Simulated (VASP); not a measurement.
# TmGa3Hg3As2N4 (P1) in VASP: single point with PBE

Aim: the single point of TmGa3Hg3As2N4 with PBE.

Everything below comes from runs of VASP 6.6.1. Logs are shortened: lines on timing, memory, paths and dates and some standing lists are left out, and cuts for length are marked.

### 1 The cell of the first run

The typed cell holds 13 atoms: a = 3.214 Å, b = 8.382 Å, c = 9.823 Å, α = 85.10°, β = 81.21°, γ = 79.91°.

### 2 Single point, PBE

Input file INCAR:

```
SYSTEM = TmGa3Hg3As2N4
  PREC = Accurate
  ENCUT = 600
  EDIFF = 1E-6
  ISMEAR = 0
  SIGMA = 0.1
  LREAL = .False.
  LASPH = .True.
  NELM = 200
  ALGO = Normal
  ISIF = 2
  LWAVE = .False.
  LCHARG = .True.
  GGA = PE
  LVHAR = .True.
  NBANDS = 69
  GGA_COMPAT = .False.
  LMAXMIX = 6
  KPAR = 4
```

Input file KPOINTS:

```
Automatic mesh
0
Gamma
  10 4 4
  0 0 0
```

Input file POSCAR:

```
TmGa3Hg3As2N4
1.0
    3.2138283244      0.0000000000      0.0000000000
    1.4686790343      8.2521076067      0.0000000000
    1.5007012565      0.5845596767      9.6898503132
Tm Ga Hg As N
1 3 3 2 4
Direct
    0.7545970000      0.9388560000      0.0431420000
    0.0359860000      0.3179130000      0.0616480000
    0.9632880000      0.6929880000      0.8500900000
    0.6331510000      0.3447050000      0.8242540000
    0.8564760000      0.3077690000      0.4139770000
    0.3131070000      0.6319440000      0.2308630000
    0.0558370000      0.7879300000      0.5856290000
    0.1409010000      0.9215020000      0.3096220000
    0.7997330000      0.1513890000      0.6413340000
    0.0558920000      0.4612700000      0.8753650000
    0.9047550000      0.4389460000      0.2220590000
    0.3717210000      0.8030180000      0.9356760000
    0.6145560000      0.2017700000      0.0063420000
```

Potentials or basis: VASP PAW PBE potentials, release 64 (Tm_3, Ga_d, Hg, As, N), 4f in core.

Launch:

```bash
$ cat potpaw_PBE.64/Tm_3/POTCAR potpaw_PBE.64/Ga_d/POTCAR potpaw_PBE.64/Hg/POTCAR potpaw_PBE.64/As/POTCAR potpaw_PBE.64/N/POTCAR > POTCAR
$ mpirun -np 4 vasp_std > vasp.out
```

OUTCAR:

```text
SYSTEM = TmGa3Hg3As2N4
   PREC = Accurate
   ENCUT = 600
   EDIFF = 1E-6
   ISMEAR = 0
   LREAL = .False.
   LASPH = .True.
   NELM = 200
   ISIF = 2
   GGA = PE

 ion  position               nearest neighbor table
   1  0.755  0.939  0.043-  13 2.18  12 2.24  12 2.26   3 2.84   8 3.04   8 3.05   6 3.42   6 3.44

   2  0.036  0.318  0.062-  11 1.90  13 1.96  13 1.96  10 2.10   4 2.80   4 2.81
   3  0.963  0.693  0.850-  10 1.91  12 2.04  12 2.05   7 2.64   1 2.84
   4  0.633  0.345  0.824-  10 1.95  10 1.95  13 2.07   9 2.46   2 2.80   2 2.81
   5  0.856  0.308  0.414-  11 2.10   9 2.49   6 3.48   6 3.54
   6  0.313  0.632  0.231-  11 2.27  11 2.27   8 2.55   1 3.42   1 3.44   5 3.48   5 3.54   7 3.75

   7  0.056  0.788  0.586-   3 2.64   8 2.84   9 3.09   6 3.75
   8  0.141  0.922  0.310-   6 2.55   7 2.84   1 3.04   1 3.05
   9  0.800  0.151  0.641-   4 2.46   5 2.49   7 3.09
  10  0.056  0.461  0.875-   3 1.91   4 1.95   4 1.95   2 2.10
  11  0.905  0.439  0.222-   2 1.90   5 2.10   6 2.27   6 2.27
  12  0.372  0.803  0.936-   3 2.04   3 2.05   1 2.24   1 2.26
  13  0.615  0.202  0.006-   2 1.96   2 1.96   4 2.07   1 2.18

  Warning from LATTYP: Got some problem with cell dimensions!
  Tried to take original basis but could not verify dimensions!
  LATTYP: Found a triclinic cell.
 ALAT       =     9.6274991007
 B/A-ratio  =     1.2834691478
 C/A-ratio  =     0.3338175668
 COS(alpha) =     0.0025915080
 COS(beta)  =     0.5150847133
 COS(gamma) =     0.5332091083

  Lattice vectors:

 A1 = (  -4.9589776145,   8.2521076067,   0.0000000000)
 A2 = (  -0.0320222222,   7.6675479300,  -9.6898503132)
 A3 = (  -3.2138283244,   0.0000000000,   0.0000000000)

Analysis of symmetry for initial positions (statically):
=====================================================================
 Subroutine PRICEL returns:
 Original cell was already a primitive cell.

 Routine SETGRP: Setting up the symmetry group for a
 triclinic supercell.

 Subroutine GETGRP returns: Found  1 space group operations
 (whereof  1 operations were pure point group operations)
 out of a pool of  2 trial point group operations.

The static configuration has the point symmetry C_1 .

Analysis of symmetry for dynamics (positions and initial velocities):
=====================================================================
 Subroutine PRICEL returns:
 Original cell was already a primitive cell.

 Routine SETGRP: Setting up the symmetry group for a
 triclinic supercell.

 Subroutine GETGRP returns: Found  1 space group operations
 (whereof  1 operations were pure point group operations)
 out of a pool of  2 trial point group operations.

The dynamic configuration has the point symmetry C_1 .

 Subroutine INISYM returns: Found  1 space group operations
 (whereof  1 operations are pure point group operations),
 and found     1 'primitive' translations

----------------------------------------------------------------------------------------

                                     Primitive cell

  volume of cell :     256.9831

  direct lattice vectors                    reciprocal lattice vectors
     3.213828324  0.000000000  0.000000000     0.311155388 -0.055378264 -0.044848926
     1.468679034  8.252107607  0.000000000     0.000000000  0.121181163 -0.007310497
     1.500701256  0.584559677  9.689850313     0.000000000  0.000000000  0.103200769

  length of vectors
     3.213828324  8.381783704  9.822780328     0.319211300  0.121401473  0.103200769

  position of ions in fractional coordinates (direct lattice)
     0.754597000  0.938856000  0.043142000
     0.035986000  0.317913000  0.061648000
     0.963288000  0.692988000  0.850090000
     0.633151000  0.344705000  0.824254000
     0.856476000  0.307769000  0.413977000
     0.313107000  0.631944000  0.230863000
     0.055837000  0.787930000  0.585629000
     0.140901000  0.921502000  0.309622000
     0.799733000  0.151389000  0.641334000
     0.055892000  0.461270000  0.875365000
     0.904755000  0.438946000  0.222059000
     0.371721000  0.803018000  0.935676000
     0.614556000  0.201770000  0.006342000

  ion indices of the primitive-cell ions
   primitive index   ion index
                 1           1
                 2           2
                 3           3
                 4           4
                 5           5
                 6           6
                 7           7
                 8           8
                 9           9
                10          10
                11          11
                12          12
                13          13

----------------------------------------------------------------------------------------

 KPOINTS: Automatic mesh

Automatic generation of k-mesh.
 Grid dimensions read from file:
 generate k-points for:   10    4    4

 Generating k-lattice:

  Cartesian coordinates                     Fractional coordinates (reciprocal lattice)
     0.031115539 -0.005537826 -0.004484893     0.100000000  0.000000000  0.000000000
     0.000000000  0.030295291 -0.001827624     0.000000000  0.250000000  0.000000000
     0.000000000  0.000000000  0.025800192     0.000000000  0.000000000  0.250000000

  Length of vectors
     0.031921130  0.030350368  0.025800192

  Shift w.r.t. Gamma in fractional coordinates (k-lattice)
     0.000000000  0.000000000  0.000000000

 Subroutine IBZKPT returns following result:
 ===========================================

 Found     84 irreducible k-points:

 Following reciprocal coordinates:
            Coordinates               Weight
  0.000000  0.000000  0.000000      1.000000
  0.100000 -0.000000  0.000000      2.000000
  0.200000 -0.000000  0.000000      2.000000
  0.300000 -0.000000  0.000000      2.000000
  0.400000  0.000000 -0.000000      2.000000
  0.500000  0.000000 -0.000000      1.000000
[... 16 lines left out ...]
  0.000000  0.000000  0.250000      2.000000
  0.100000 -0.000000  0.250000      2.000000
 [... further k-points ...]
   k-points           NKPTS =     84   k-points in BZ     NKDIM =     84   number of bands    NBANDS=     69
   number of dos      NEDOS =    301   number of ions     NIONS =     13
   total plane-waves  NPLWV = 156800
   dimension x,y,z NGX =    28 NGY =   70 NGZ =   80
   dimension x,y,z NGXF=    56 NGYF=  140 NGZF=  160
   ions per type =               1   3   3   2   4
   NGX,Y,Z   is equivalent  to a cutoff of  14.48, 13.88, 13.54 a.u.
   NGXF,Y,Z  is equivalent  to a cutoff of  28.97, 27.77, 27.08 a.u.
 SYSTEM =  TmGa3Hg3As2N4
   PREC   = accura    normal or accurate (medium, high low for compatibility)
   ISTART =      0    job   : 0-new  1-cont  2-samecut
   ICHARG =      2    charge: 1-file 2-atom 10-const
   ISPIN  =      1    spin polarized calculation?
   LNONCOLLINEAR =      F non collinear calculations
   LSORBIT =      F    spin-orbit coupling
   LASPH  =      T    aspherical Exc in radial PAW
   ENCUT  =  600.0 eV  44.10 Ry    6.64 a.u.   6.42 16.74 19.62*2*pi/ulx,y,z
   NELM   =    200;   NELMIN=  2; NELMDL= -5     # of ELM steps
   EDIFF  = 0.1E-05   stopping-criterion for ELM
   LREAL  =      F    real-space projection
[... 7 lines left out ...]
   TEBEG  =    0.0;   TEEND  =   0.0 temperature during run
   PSTRESS=    0.0 pullay stress
   NELECT =     114.0000    total number of electrons
   NUPDOWN=      -1.0000    fix difference up-down
   EMIN   =  10.00;   EMAX   =-10.00  energy-range for DOS
   EFERMI =   0.00;   METHOD = LEGACY
   ISMEAR =     0;   SIGMA  =   0.10  broadening in eV -4-tet -1-fermi 0-gaus
   EFERMI_NEDOS =   21; number of points for ismear=-14 and -15
   IALGO  =     38    algorithm
   IMIX   =      4    mixing-type and parameters
     AMIX     =   0.40;   BMIX     =  1.00
     AMIX_MAG =   1.60;   BMIX_MAG =  1.00
  volume/ion in A,a.u.               =      19.77       133.40
  Fermi-wavevector in a.u.,A,eV,Ry     =   1.248557  2.359430 21.210035  1.558894
  Thomas-Fermi vector in A             =   2.382638
   LORBIT       =      0    0 simple, 1 ext, 2 COOP (PROOUT), +10 PAW based schemes
   GGA     = PE    functional components
   LHFCALC =     F    Hartree Fock is set to
   AEXX    =    0.0000 exact exchange contribution
   IVDW    =     0    specifies the selected vdW correction
   LEPSILON=     F    determine dielectric tensor
   LRPA    =     F    only Hartree local field effects (RPA)
 non-spin polarized calculation
 Gauss-broadening in eV      SIGMA  =   0.10
  energy-cutoff  :      600.00
  volume of cell :      256.98
 maximum number of plane-waves:      8626
 NGX is ok and might be reduce to    28
   NGX = 13   NGY = 33   NGZ = 39

 number of electron     114.0000005 magnetization

 Free energy of the ion-electron system (eV)
  ---------------------------------------------------
  ext. energy  EPLUGINS =         0.00000000
  ---------------------------------------------------
  free energy    TOTEN  =       -57.62027196 eV

  energy without entropy =      -57.60811683  energy(sigma->0) =      -57.61419440

 E-fermi :   2.8254     XC(G=0):  -9.8189

 val. band max:        2.8214426028   @ k =   0.0000   0.0000   0.5000
 cond. band min:       2.8278291226   @ k =   0.2000  -0.0000   0.0000
 fundamental gap:      0.0063865198
 Fermi energy:         2.8254222053

 k-point     1 :       0.0000    0.0000    0.0000
  band No.  band energies     occupation
      1     -22.0120      2.00000
      2     -21.8984      2.00000
      3     -21.6045      2.00000
      4     -13.0504      2.00000
      5     -12.4877      2.00000
      6     -12.1600      2.00000
[... 61 lines left out ...]
     68       7.5517      0.00000
     69       8.2920      0.00000

 k-point     2 :       0.1000   -0.0000    0.0000
  band No.  band energies     occupation
      1     -22.0004      2.00000
      2     -21.8907      2.00000
      3     -21.6780      2.00000
      4     -13.0176      2.00000
      5     -12.4609      2.00000
      6     -12.1488      2.00000
[... 1573 lines left out ...]
     68       7.5274      0.00000
     69       8.3098      0.00000

 k-point    24 :       0.1000   -0.0000    0.2500
  band No.  band energies     occupation
      1     -22.0004      2.00000
      2     -21.8907      2.00000
      3     -21.6780      2.00000
      4     -13.0171      2.00000
      5     -12.4605      2.00000
      6     -12.1494      2.00000
[... 61 lines left out ...]
     68       7.6708      0.00000
     69       8.1591      0.00000

 [... further k-points ...]
[... 5 lines left out ...]
  --------------------------------------------------------------------------------------
  -------------------------------------------------------------------------------------
  Total        0.6714491      0.9296315      0.7387966      0.0092534     -0.2156526      0.0081134
  in kB        4.1861910      5.7958454      4.6060730      0.0576909     -1.3444997      0.0505832
  external PRESSURE =       4.8627031 kB  Pullay stress =       0.0000000 kB

 VOLUME and BASIS-vectors are now :
 -----------------------------------------------------------------------------
  energy-cutoff  :      600.00
  volume of cell :      256.98
      direct lattice vectors                 reciprocal lattice vectors
     3.213828324  0.000000000  0.000000000     0.311155388 -0.055378264 -0.044848926
     1.468679034  8.252107607  0.000000000     0.000000000  0.121181163 -0.007310497
     1.500701256  0.584559677  9.689850313     0.000000000  0.000000000  0.103200769

 POSITION                                       TOTAL-FORCE (eV/Angst)
 -----------------------------------------------------------------------------------
      3.86877      7.77276      0.41804         0.014418     -0.044830      0.060633
      0.67508      2.65949      0.59736         0.003732      0.009644      0.019736
      5.38935      6.21554      8.23724        -0.000383     -0.012811      0.009428
      3.77806      3.32637      7.98690        -0.002605      0.017167     -0.007744
      3.82584      2.78174      4.01138        -0.008602     -0.052508      0.096908
      2.28085      5.34982      2.23703        -0.003227      0.042303      0.000867
      2.21552      6.84442      5.67466        -0.000335     -0.005994      0.000818
      2.27087      7.78533      3.00019         0.001190      0.056421      0.029764
      3.75500      1.62418      6.21443         0.001197     -0.041499      0.053339
      2.17075      4.31815      8.48216         0.000637      0.019704     -0.016956
      3.88564      3.75204      2.15172         0.010458     -0.027394     -0.156854
      3.77819      7.17355      9.06656        -0.008833     -0.070958     -0.073843
      2.28093      1.66874      0.06145        -0.007646      0.110755     -0.016095
 -----------------------------------------------------------------------------------
    total drift:                                0.000568      0.000612      0.001070

  FREE ENERGIE OF THE ION-ELECTRON SYSTEM (eV)
  ---------------------------------------------------
  free  energy   TOTEN  =       -57.6202719604 eV

  energy  without entropy=      -57.6081168312  energy(sigma->0) =      -57.61419440
```

Run time: 6.5 min. Hardware: 4 MPI ranks of Intel Xeon 6975P-C (Granite Rapids), shared host; peak memory 1.6 GiB.

What came out:

```
Free energy            : -57.6203 eV
Pressure               : 0.5 GPa
Largest force          : 0.160 eV/Å
Band gap on the k mesh : zero (bands 57 and 58 overlap by 2.06 eV)
```

Forces in eV/Å, atoms in the order of the input:
```
Tm   0.014 -0.045  0.061
Ga   0.004  0.010  0.020
Ga   0.000 -0.013  0.009
Ga  -0.003  0.017 -0.008
Hg  -0.009 -0.053  0.097
Hg  -0.003  0.042  0.001
Hg   0.000 -0.006  0.001
As   0.001  0.056  0.030
As   0.001 -0.041  0.053
N    0.001  0.020 -0.017
N    0.010 -0.027 -0.157
N   -0.009 -0.071 -0.074
N   -0.008  0.111 -0.016
```

Levels at points of the mesh, in eV from the Fermi level:
```
           k point  band 55  band 56  band 57  band 58  band 59  band 60
(0.00, 0.00, 0.00)    -1.27    -0.01     0.56     1.91     2.22     2.60
(0.50, 0.00, 0.00)    -1.44    -0.98    -0.70    -0.26     1.06     1.65
(0.00, 0.50, 0.00)    -0.75    -0.03     0.97     1.77     1.87     2.38
(0.50, 0.50, 0.00)    -1.38    -1.00    -0.69    -0.32     1.16     1.70
(0.00, 0.00, 0.50)    -1.00     0.00     0.92     1.19     2.17     2.36
(0.50, 0.00, 0.50)    -1.35    -0.99    -0.70    -0.33     1.11     1.72
(0.00, 0.50, 0.50)    -1.08    -0.03     1.11     1.30     1.71     2.30
(0.50, 0.50, 0.50)    -1.44    -0.99    -0.73    -0.27     1.11     1.64
```

Caveat: spin-orbit coupling is left out, which moves the levels of the heavy elements; the 4f electrons are frozen in the core, so they carry no moment and show no levels; the run has no spin polarisation. Spin polarisation is off, so any magnetic state and its effect on volume and gap are missing.
